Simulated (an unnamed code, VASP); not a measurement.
Two plane-wave programs on LiH2RhC

Contents of INCAR:

```
ALGO = Normal
EDIFF = 1E-6
EDIFFG = -0.04
ENCUT = 600
GGA = PE
IBRION = 2
ISIF = 3
ISMEAR = 0
LASPH = T
LCHARG = F
LREAL = F
LWAVE = F
NELM = 80
NSW = 90
PREC = Accurate
SIGMA = 0.1
```

File KPOINTS:

```
k-points
0
Gamma
  4 4 4
```

The input POSCAR:

```
LiH2RhC
1.0
    4.1787688400      0.0000000000      0.0000000000
    0.0000000000      4.1787688400      0.0000000000
    0.0000000000      0.0000000000      4.1787688400
Li H Rh C
1 2 1 1
Direct
    0.5000000000      0.5000000000      0.5000000000
    0.5000000000      0.0000000000      0.0000000000
    0.0000000000      0.5000000000      0.0000000000
    0.0000000000      0.0000000000      0.0000000000
    0.0000000000      0.0000000000      0.5000000000
```

Input for the unnamed code:

```yaml
crystal:
  lattice:
    - [4.17876884, 0.0, 0.0]
    - [0.0, 4.17876884, 0.0]
    - [0.0, 0.0, 4.17876884]
  atoms:
    - { symbol: Li, position: [0.5, 0.5, 0.5] }
    - { symbol: H, position: [0.5, 0.0, 0.0] }
    - { symbol: H, position: [0.0, 0.5, 0.0] }
    - { symbol: Rh, position: [0.0, 0.0, 0.0] }
    - { symbol: C, position: [0.0, 0.0, 0.5] }
basis:
  ecutwfc: 420
kpoints:
  mp_grid: { grid: [4, 4, 4] }
hamiltonian:
  xc: pbe
scf:
  occupations: { method: gaussian, width: 0.1 }
  lower_state_search: "off"
output:
  forces: true
  stress: true
  eigenvalues: true
relax:
  adjacent_minimum: "off"
  f_tol: 0.04
  max_steps: 70
  cell: { stress_tol: 0.4 }
```

Alike in both runs: task relaxation of cell and atoms; functional PBE; k mesh 4 × 4 × 4; occupations gaussian, width 0.1 eV; no spin polarisation.

|  | VASP | unnamed code |
| --- | --- | --- |
| version | VASP 6.6.1 | unnamed code |
| potentials or method | VASP PAW PBE potentials, release 64 (Li_sv, H, Rh_pv, C) | scalar-relativistic, plane waves, PAW |
| plane-wave cutoff (eV) | 600 | 420 |
| valence electrons in the cell | 24 | 26 |

```csv
,VASP,unnamed code,unnamed code less VASP
"gap on the k mesh at the Fermi level, each at its own relaxed structure (eV)",none,none,-
relaxed volume (Å³/atom),9.59,9.57,-0.011
relaxed length of the cell vector where the two differ most in proportion (Å),3.800,3.806,+0.0055
```

A gap of «none» marks a metal or a gap that the smearing closes. VASP's potentials hold 24 valence electrons a cell and the unnamed code's 26, so a difference there can come from the potentials and not from the codes.

The k mesh is coarse, so the values compare programs but aren't converged. Noted on VASP's run: the cutoff is under 1.25 times that of the potentials, so the pressure is a little rough; the volume moved by over 15 %.

Run times:

- unnamed code: 14 s of wall time on 1 thread of an Arm Neoverse V1, started by `dft run input.yaml --threads 1 --pin off --max-ram 2048MiB --backend cpu --events-out ev --progress --plain --runs-dir out`.

Each run was timed once on a host shared with other jobs, which can slow it. The unnamed code's time covers its whole relaxation, of 7 steps. The unnamed code was a development build. These times show the scale of the cost.
